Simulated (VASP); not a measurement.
Ag3P2, 5 atoms in the cell. The structure is tetragonal, space group P-4m2 (No. 115). The conventional cell has a = 4.181 Å, b = 4.181 Å, c = 5.918 Å, α = 90.00°, β = 90.00°, γ = 90.00°. Ag (site symmetry -4m2) has 4 P at 2.54 Å and 2 Ag at 2.96 Å within 3.3 Å. Within 3.4 Å of Ag (site symmetry -4m2) lie 4 P at 2.58 Å and 4 Ag at 2.96 Å. Within 3.4 Å of Ag (site symmetry -4m2) lie 4 P at 2.58 Å and 6 Ag at 2.96 Å. P (site symmetry 2mm) has 6 Ag at 2.54 to 2.58 Å within 3.3 Å.  This cell differs from its parent crystal: atoms taken out.

- Program: VASP 6.6.1
- Task: single point
- Functional: PBE
- Potentials or basis: VASP PAW PBE potentials, release 64 (Ag, P)
- Cutoff: 520 eV
- k mesh: 10 × 10 × 6
- Occupations: gaussian, width 0.1 eV
- Spin: no spin polarisation
- Dipole correction: no
- Further INCAR settings: ALGO = Normal; EDIFF = 1e-06; NBANDS = 30

Potentials or basis: VASP PAW PBE potentials, release 64 (Ag, P).

Launch:

```sh
$ cat potpaw_PBE.64/Ag/POTCAR potpaw_PBE.64/P/POTCAR > POTCAR
$ mpirun -np 1 vasp_std > vasp.out
```

Hardware: 1 thread of Intel(R) Xeon(R) 6975P-C (Granite Rapids), with other jobs on the host.

Q: How long does it take, and how much memory?

A: Wall time 80 s on 1 thread of Intel(R) Xeon(R) 6975P-C (Granite Rapids), on a shared host, peak memory 0.34 GiB. Counts: scf iterations 15, k points 84.
